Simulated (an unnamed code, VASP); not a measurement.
## Si2Mo in VASP and in the unnamed code

File INCAR:

```
  ALGO = Normal
  EDIFF = 1E-6
  EDIFFG = -0.01
  ENCUT = 600
  GGA = PS
  IBRION = 2
  ISIF = 3
  ISMEAR = 0
  LASPH = T
  LCHARG = F
  LREAL = F
  LWAVE = F
  NELM = 100
  NSW = 80
  PREC = Accurate
  SIGMA = 0.05
```

Contents of KPOINTS:

```
k-points
0
Gamma
  14 14 14
```

File POSCAR:

```
Si2Mo
1.0
   -1.6053156537      1.6053156537      3.9435582355
    1.6053156537     -1.6053156537      3.9435582355
    1.6053156537      1.6053156537     -3.9435582355
Si Mo
2 1
Direct
    0.3330000000      0.3330000000      0.0000000000
    0.6670000000      0.6670000000      0.0000000000
    0.0000000000      0.0000000000      0.0000000000
```

Input for the unnamed code:

```yaml
crystal:
  lattice:
    - [-1.6053156537, 1.6053156537, 3.9435582355]
    - [1.6053156537, -1.6053156537, 3.9435582355]
    - [1.6053156537, 1.6053156537, -3.9435582355]
  atoms:
    - { symbol: Si, position: [0.333, 0.333, 0.0] }
    - { symbol: Si, position: [0.667, 0.667, 0.0] }
    - { symbol: Mo, position: [0.0, 0.0, 0.0] }
basis:
  ecutwfc: 420
  ecutrho_ratio: 4
kpoints:
  mp_grid: { grid: [14, 14, 14] }
hamiltonian:
  xc: pbesol
scf:
  occupations: { method: gaussian, width: 0.05 }
output:
  forces: true
  stress: true
  eigenvalues: true
relax:
  f_tol: 0.01
  max_steps: 60
  cell: { stress_tol: 0.04 }
```

Alike in both runs: task relaxation of cell and atoms; functional PBEsol; k mesh 14 × 14 × 14; occupations gaussian, width 0.05 eV; no spin polarisation.

```csv
,VASP,unnamed code
version,VASP 6.6.1,unnamed code
potentials or method,"VASP PAW PBE potentials, release 64 (Si, Mo_sv)","scalar-relativistic, plane waves, PAW"
plane-wave cutoff (eV),600,420
valence electrons in the cell,22,22
```

```tsv
	VASP	unnamed code	unnamed code less VASP
gap on the k mesh at the Fermi level, each at its own relaxed structure (eV)	none	none	-
relaxed volume (Å³/atom)	13.29	13.27	-0.022
relaxed length of the cell vector where the two differ most in proportion (Å)	4.517	4.515	-0.0020
```

VASP's potentials were made for PBE, not for PBEsol. A gap of «none» marks a metal or a gap that the smearing closes.

Run times:

- unnamed code: 15 s of wall time on 8 threads of an Intel Xeon at 2.5 GHz (Skylake/Cascade Lake), started by `dft run input.yaml --threads 8 --pin off --max-ram 15360MiB --backend cpu --events-out ev --progress --plain --runs-dir out`.

Each run was timed once on a shared host, so it is rough. The unnamed code's time covers its whole relaxation, of 5 steps. The unnamed code was a development build.
